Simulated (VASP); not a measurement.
BeTe: single point with PBE

BeTe:

```
Be Te
1.0
     0.00000    2.83217    2.83217
     2.83217    0.00000    2.83217
     2.83217    2.83217    0.00000
Be Te
1 1
Direct
  0.00000 0.00000 0.00000
  0.25000 0.25000 0.25000
```

| Item | Value |
| --- | --- |
| Program | VASP 6.6.1 |
| Task | single point |
| Functional | PBE |
| Potentials or basis | VASP PAW PBE potentials, release 64 (Be, Te) |
| Cutoff | 600 eV |
| k mesh | 8 × 8 × 8 |
| Occupations | gaussian, width 0.02 eV |
| Spin | no spin polarisation |
| Dipole correction | no |
| Further INCAR settings | ALGO = Normal; EDIFF = 1e-06; NBANDS = 11 |

```yaml
Pressure: 0.1 GPa
Band_gap_on_the_k_mesh: 2.02 eV (least direct gap 3.62 eV)
```

Levels at points of the mesh, in eV from the valence-band top:
| k point | band 2 | band 3 | band 4 | band 5 | band 6 | band 7 |
| --- | --- | --- | --- | --- | --- | --- |
| (0.00, 0.00, 0.00) | 0.00 | 0.00 | 0.00 | 3.62 | 3.62 | 3.62 |
| (0.50, 0.00, 0.00) | -5.43 | -1.10 | -1.10 | 3.03 | 4.60 | 4.60 |
| (0.50, 0.50, 0.00) | -5.02 | -2.58 | -2.58 | 2.02 | 2.69 | 9.60 |

Wall time 14 s on 1 thread of Intel Xeon 8259CL, with other jobs on the host, peak memory 0.18 GiB.

Caveat: spin-orbit coupling is left out, which moves the levels of the heavy elements. A k mesh can miss the band edges.
